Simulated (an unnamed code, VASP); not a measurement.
Two plane-wave programs on HfZr3S8

File INCAR:

```
SYSTEM = HfZr3S8
PREC = Accurate
ENCUT = 600
EDIFF = 1E-6
ISMEAR = 0
SIGMA = 0.1
LREAL = .False.
LASPH = .True.
NELM = 100
ALGO = Normal
ISIF = 3
LWAVE = .False.
LCHARG = .False.
GGA = PE
IBRION = 2
NSW = 90
EDIFFG = -0.04
```

File KPOINTS:

```
Automatic mesh
0
Gamma
  6 6 1
  0 0 0
```

POSCAR

```
HfZr3S8
1.0
    3.5760147800      0.0000000000      0.0000000000
   -1.7880073900      3.0969196400      0.0000000000
    0.0000000000      0.0000000000     23.4090947500
Zr Hf S
3 1 8
Direct
    0.0000000000      0.0000000000      0.0000000000
    0.0000000000      0.0000000000      0.2500000000
    0.0000000000      0.0000000000      0.7500000000
    0.0000000000      0.0000000000      0.5000000000
    0.6666666700      0.3333333300      0.1905225100
    0.6666666700      0.3333333300      0.4405225100
    0.6666666700      0.3333333300      0.6905225100
    0.6666666700      0.3333333300      0.9405225100
    0.3333333300      0.6666666700      0.0594774900
    0.3333333300      0.6666666700      0.3094774900
    0.3333333300      0.6666666700      0.5594774900
    0.3333333300      0.6666666700      0.8094774900
```

Input for the unnamed code:

```yaml
crystal:
  lattice:
    - [3.57601478, 0.0, 0.0]
    - [-1.78800739, 3.09691964, 0.0]
    - [0.0, 0.0, 23.40909475]
  atoms:
    - { symbol: Zr, position: [0.0, 0.0, 0.0] }
    - { symbol: Zr, position: [0.0, 0.0, 0.25] }
    - { symbol: Zr, position: [0.0, 0.0, 0.75] }
    - { symbol: Hf, position: [0.0, 0.0, 0.5] }
    - { symbol: S, position: [0.66666667, 0.33333333, 0.19052251] }
    - { symbol: S, position: [0.66666667, 0.33333333, 0.44052251] }
    - { symbol: S, position: [0.66666667, 0.33333333, 0.69052251] }
    - { symbol: S, position: [0.66666667, 0.33333333, 0.94052251] }
    - { symbol: S, position: [0.33333333, 0.66666667, 0.05947749] }
    - { symbol: S, position: [0.33333333, 0.66666667, 0.30947749] }
    - { symbol: S, position: [0.33333333, 0.66666667, 0.55947749] }
    - { symbol: S, position: [0.33333333, 0.66666667, 0.80947749] }
basis:
  ecutwfc: 420
kpoints:
  mp_grid: { grid: [6, 6, 1] }
hamiltonian:
  xc: pbe
scf:
  occupations: { method: gaussian, width: 0.1 }
  lower_state_search: "off"
output:
  forces: true
  stress: true
  eigenvalues: true
relax:
  adjacent_minimum: "off"
  f_tol: 0.04
  max_steps: 70
  cell: { stress_tol: 0.4 }
```

Alike in both runs: task relaxation of cell and atoms; functional PBE; k mesh 6 × 6 × 1; occupations gaussian, width 0.1 eV; no spin polarisation.

|  | VASP | unnamed code |
| --- | --- | --- |
| version | VASP 6.6.1 | unnamed code |
| potentials or method | VASP PAW PBE potentials, release 64 (Zr_sv, Hf_pv, S) | scalar-relativistic, plane waves, PAW |
| plane-wave cutoff (eV) | 600 | 420 |
| valence electrons in the cell | 94 | 110 |

|  | VASP | unnamed code | unnamed code less VASP |
| --- | --- | --- | --- |
| gap on the k mesh at the Fermi level, each at its own relaxed structure (eV) | 1.11 | 1.13 | +0.021 |
| relaxed volume (Å³/atom) | 25.88 | 26.21 | +0.328 |
| relaxed length of the cell vector where the two differ most in proportion (Å) | 26.518 | 26.806 | +0.2887 |

VASP's potentials hold 94 valence electrons a cell and the unnamed code's 110, so a difference there can come from the potentials and not from the codes.

Spin-orbit coupling is off throughout. Noted on VASP's run: the volume moved by over 15 %.

Time and hardware:

|  | unnamed code | VASP |
| --- | --- | --- |
| wall time | 97 s | not given |
| run on | 1 thread | 1 core |
| processor | Intel Xeon Platinum 8259CL (Skylake/Cascade Lake) | Intel Xeon Platinum 8124M (Skylake/Cascade Lake) |
| launch command | `dft run input.yaml --threads 1 --pin off --max-ram 2560MiB --backend cpu --events-out ev --progress --plain --runs-dir out` | `mpirun -np 1 vasp_std > vasp.out` |

Each time is that of a single run on a host shared with other jobs, which can slow it. The unnamed code's time covers its whole relaxation, of 9 steps. The unnamed code was a development build. These times show the scale of the cost.
